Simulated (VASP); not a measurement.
Set up this calculation in VASP 6.6.1, as the native input.

* Task: single point
* Functional: PBE
* Potentials or basis: VASP PAW PBE potentials, release 64 (Sn_d, Zn)
* Cutoff: 500 eV
* k mesh: 10 × 10 × 10
* Occupations: fermi-dirac, width 0.1 eV
* Spin: no spin polarisation
* Dipole correction: no
* Further INCAR settings: ALGO = Normal; EDIFF = 1e-06; NBANDS = 20

The structure of ZnSn lies in POSCAR:

```
ZnSn
1.0
    3.3659480000      0.0000000000      0.0000000000
    0.0000000000      3.3659480000      0.0000000000
    0.0000000000      0.0000000000      3.3659480000
Sn Zn
1 1
Direct
    0.0000000000      0.0000000000      0.0000000000
    0.5000000000      0.5000000000      0.5000000000
```

These files were run (other wordings do the same):

INCAR

```
SYSTEM = ZnSn
PREC = Accurate
ENCUT = 500
EDIFF = 1E-6
ISMEAR = -1
SIGMA = 0.1
LREAL = .False.
LASPH = .True.
NELM = 120
ALGO = Normal
ISIF = 2
LWAVE = .False.
LCHARG = .True.
GGA = PE
LELF = .True.
LVHAR = .True.
NBANDS = 20
GGA_COMPAT = .False.
```

KPOINTS

```
Automatic mesh
0
Gamma
  10 10 10
  0 0 0
```

Potentials or basis: VASP PAW PBE potentials, release 64 (Sn_d, Zn).

Command:

```console
$ cat potpaw_PBE.64/Sn_d/POTCAR potpaw_PBE.64/Zn/POTCAR > POTCAR
$ mpirun -np 1 vasp_std > vasp.out
```

It gave:

```yaml
Pressure: 11.2 GPa
Band_gap_on_the_k_mesh: zero (bands 13 and 14 overlap by 7.39 eV)
```

Caveat: the cell stands under pressure; spin-orbit coupling is left out, which moves the levels of the heavy elements.

Wall time 35 s on 1 thread of Intel(R) Xeon(R) Processor (Emerald Rapids), with other jobs on the host, peak memory 0.18 GiB.
